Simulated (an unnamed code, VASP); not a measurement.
# Ta: VASP beside the unnamed code

Contents of INCAR:

```
SYSTEM = Ta
ALGO = Fast
EDIFF = 1E-6
ENCUT = 520
GGA = CA
ISIF = 2
ISMEAR = 0
LASPH = .True.
LCHARG = .False.
LREAL = .False.
LWAVE = .False.
NBANDS = 12
NELM = 80
PREC = Accurate
SIGMA = 0.15
```

The input KPOINTS:

```
k-points
0
Gamma
  22 22 22
  0 0 0
```

The input POSCAR:

```
Ta
1.0
   -1.0607450041      1.7064158762      1.7064158762
    1.7064158762     -1.0607450041      1.7064158762
    1.7064158762      1.7064158762     -1.0607450041
Ta
1
Direct
    0.0000000000      0.0000000000      0.0000000000
```

Input for the unnamed code:

```yaml
crystal:
  lattice:
    - [-1.0607450041, 1.7064158762, 1.7064158762]
    - [1.7064158762, -1.0607450041, 1.7064158762]
    - [1.7064158762, 1.7064158762, -1.0607450041]
  atoms:
    - { symbol: Ta, position: [0.0, 0.0, 0.0] }
basis:
  ecutwfc: 420
kpoints:
  mp_grid: { grid: [22, 22, 22] }
hamiltonian:
  xc: lda
scf:
  occupations: { method: gaussian, width: 0.15 }
output:
  forces: true
  stress: true
  eigenvalues: true
```

Alike in both runs: task single point; functional LDA; k mesh 22 × 22 × 22; occupations gaussian, width 0.15 eV; no spin polarisation.

```csv
,VASP,unnamed code
version,VASP 6.6.1,unnamed code
potentials or method,"VASP PAW LDA potentials, release 64 (Ta_pv)","scalar-relativistic, plane waves, PAW"
plane-wave cutoff (eV),520,420
valence electrons in the cell,11,13
```

VASP gave:

```
gap on the k mesh at the Fermi level (eV)                     : none
pressure (GPa)                                                : 10.3
traceless stress, the component that is largest in VASP (GPa) : -9.84
```

**Question.** Which values does the unnamed code return?

**Answer.** gap on the k mesh at the Fermi level (eV): none; pressure (GPa): 9.5; traceless stress, the component that is largest in VASP (GPa): -9.80.

LDA's correlation is that of Perdew and Zunger in VASP and of Perdew and Wang (1992) in the unnamed code. A gap of «none» marks a metal or a gap that the smearing closes. VASP's potentials hold 11 valence electrons a cell and the unnamed code's 13, so a difference there can come from the potentials and not from the codes.

Spin-orbit coupling is off throughout.
